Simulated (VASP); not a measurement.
# C (Fd-3m) in VASP: further runs, part 2 of 2

VASP 6.6.1. Earlier steps stand in the parts before.

### Step 3. Single point, LDA

INCAR

```
PREC = Accurate
ENCUT = 600
EDIFF = 1E-6
ISMEAR = 0
SIGMA = 0.01
LREAL = False
LASPH = True
NELM = 120
ALGO = Normal
ISIF = 2
LWAVE = False
LCHARG = True
LELF = True
LVHAR = True
NBANDS = 11
GGA_COMPAT = False
```

KPOINTS

```
Automatic mesh
0
Gamma
  6 6 6
```

POSCAR

```
C
1.0
    0.0000000000      1.7801241411      1.7801241411
    1.7801241411      0.0000000000      1.7801241411
    1.7801241411      1.7801241411      0.0000000000
C
2
Direct
    0.0000000000      0.0000000000      0.0000000000
    0.2500000000      0.2500000000      0.2500000000
```

Potentials or basis: VASP PAW LDA potentials, release 64 (C).

Command:

```console
$ cat potpaw_LDA.64/C/POTCAR > POTCAR
$ mpirun -np 1 vasp_std > vasp.out
```

OUTCAR:

```text
PREC = Accurate
   ENCUT = 600
   EDIFF = 1E-6
   ISMEAR = 0
   LREAL = False
   LASPH = True
   NELM = 120
   ISIF = 2

 ion  position               nearest neighbor table
   1  0.000  0.000  0.000-   2 1.54   2 1.54   2 1.54   2 1.54
   2  0.250  0.250  0.250-   1 1.54   1 1.54   1 1.54   1 1.54

  LATTYP: Found a face centered cubic cell.
 ALAT       =     3.5602482822

  Lattice vectors:

 A1 = (   0.0000000000,   1.7801241411,   1.7801241411)
 A2 = (   1.7801241411,   0.0000000000,   1.7801241411)
 A3 = (   1.7801241411,   1.7801241411,   0.0000000000)

Analysis of symmetry for initial positions (statically):
=====================================================================
 Subroutine PRICEL returns:
 Original cell was already a primitive cell.

 Routine SETGRP: Setting up the symmetry group for a
 face centered cubic supercell.

 Subroutine GETGRP returns: Found 48 space group operations
 (whereof 24 operations were pure point group operations)
 out of a pool of 48 trial point group operations.

The static configuration has the point symmetry T_d .
 The point group associated with its full space group is O_h .

Analysis of symmetry for dynamics (positions and initial velocities):
=====================================================================
 Subroutine PRICEL returns:
 Original cell was already a primitive cell.

 Routine SETGRP: Setting up the symmetry group for a
 face centered cubic supercell.

 Subroutine GETGRP returns: Found 48 space group operations
 (whereof 24 operations were pure point group operations)
 out of a pool of 48 trial point group operations.

The dynamic configuration has the point symmetry T_d .
 The point group associated with its full space group is O_h .

 Subroutine INISYM returns: Found 48 space group operations
 (whereof 24 operations are pure point group operations),
 and found     1 'primitive' translations

----------------------------------------------------------------------------------------
[... 110 lines left out ...]
   LHFCALC =     F    Hartree Fock is set to
   AEXX    =    0.0000 exact exchange contribution
   IVDW    =     0    specifies the selected vdW correction
   LEPSILON=     F    determine dielectric tensor
   LRPA    =     F    only Hartree local field effects (RPA)
 non-spin polarized calculation
 Gauss-broadening in eV      SIGMA  =   0.01
  energy-cutoff  :      600.00
  volume of cell :       11.28
 maximum number of plane-waves:       388
   NGX =  9   NGY =  9   NGZ =  9

 number of electron       7.9999999 magnetization

 Free energy of the ion-electron system (eV)
  ---------------------------------------------------
  ext. energy  EPLUGINS =         0.00000000
  ---------------------------------------------------
  free energy    TOTEN  =       -20.23643900 eV

  energy without entropy =      -20.23643900  energy(sigma->0) =      -20.23643900

 E-fermi :   9.9675     XC(G=0): -13.5252

 val. band max:        9.8055306328   @ k =   0.0000   0.0000   0.0000
 cond. band min:      13.9407148806   @ k =   0.3333   0.3333   0.0000
 fundamental gap:      4.1351842478
 Fermi energy:         9.9675372952

 k-point     1 :       0.0000    0.0000    0.0000
  band No.  band energies     occupation
      1     -11.5869      2.00000
      2       9.8055      2.00000
      3       9.8055      2.00000
      4       9.8055      2.00000
      5      15.3627      0.00000
      6      15.3627      0.00000
      7      15.3627      0.00000
      8      23.4861      0.00000
      9      28.8790      0.00000
     10      36.4957      0.00000
     11      36.4957      0.00000
[... 197 lines left out ...]
 k-point    16 :      -0.3333    0.5000    0.1667
  band No.  band energies     occupation
      1      -2.2690      2.00000
      2      -2.2690      2.00000
      3       1.9335      2.00000
      4       1.9335      2.00000
      5      17.9665      0.00000
      6      17.9665      0.00000
      7      24.2862      0.00000
      8      24.2862      0.00000
      9      31.2943      0.00000
     10      31.2943      0.00000
     11      40.3568      0.00000

------------------------ aborting loop because EDIFF is reached ----------------------------------------

  FORCE on cell =-STRESS in cart. coord.  units (eV):
  Direction    XX          YY          ZZ          XY          YZ          ZX
  --------------------------------------------------------------------------------------
  -------------------------------------------------------------------------------------
  Total       -0.7026070     -0.7026070     -0.7026070     -0.0000000     -0.0000000      0.0000000
  in kB      -99.7796924    -99.7796924    -99.7796924     -0.0000000     -0.0000000      0.0000000
  external PRESSURE =     -99.7796924 kB  Pullay stress =       0.0000000 kB

 VOLUME and BASIS-vectors are now :
 -----------------------------------------------------------------------------
  energy-cutoff  :      600.00
  volume of cell :       11.28
      direct lattice vectors                 reciprocal lattice vectors
     0.000000000  1.780124141  1.780124141    -0.280879287  0.280879287  0.280879287
     1.780124141  0.000000000  1.780124141     0.280879287 -0.280879287  0.280879287
     1.780124141  1.780124141  0.000000000     0.280879287  0.280879287 -0.280879287

 POSITION                                       TOTAL-FORCE (eV/Angst)
 -----------------------------------------------------------------------------------
      0.00000      0.00000      0.00000        -0.000000      0.000000     -0.000000
      0.89006      0.89006      0.89006         0.000000     -0.000000      0.000000
 -----------------------------------------------------------------------------------
    total drift:                                0.000000      0.000000      0.000000

  FREE ENERGIE OF THE ION-ELECTRON SYSTEM (eV)
  ---------------------------------------------------
  free  energy   TOTEN  =       -20.2364389979 eV

  energy  without entropy=      -20.2364389979  energy(sigma->0) =      -20.23643900
```

stdout:

```text
POSCAR found type information on POSCAR C
 POSCAR found :  1 types and       2 ions
 scaLAPACK will be used
 LDA part: xc-table for (Slater(with rela. corr.)+CA(PZ))
 , standard interpolation
 POSCAR, INCAR and KPOINTS ok, starting setup
 FFT: planning ... GRIDC
 FFT: planning ... GRID_SOFT
 FFT: planning ... GRID
 WAVECAR not read
 entering main loop
```

Wall time 4 s (1 thread of Intel Xeon 8259CL, shared host); peak memory 0.11 GiB.

What came out:

| Item | Value |
| --- | --- |
| Free energy | -20.2364 eV |
| Pressure | -10.0 GPa |
| Band gap on the k mesh | 4.14 eV, indirect (least direct gap 5.56 eV) |

Levels at points of the mesh, in eV from the valence-band top:
```
           k point  band 2  band 3  band 4  band 5  band 6  band 7
(0.00, 0.00, 0.00)    0.00    0.00    0.00    5.56    5.56    5.56
(0.50, 0.00, 0.00)  -13.42   -2.80   -2.80    8.40    8.40    9.09
(0.50, 0.50, 0.00)  -12.65   -6.32   -6.32    4.72    4.72   16.71
```

Caveat: the k points lie up to 0.51 Å⁻¹ apart.
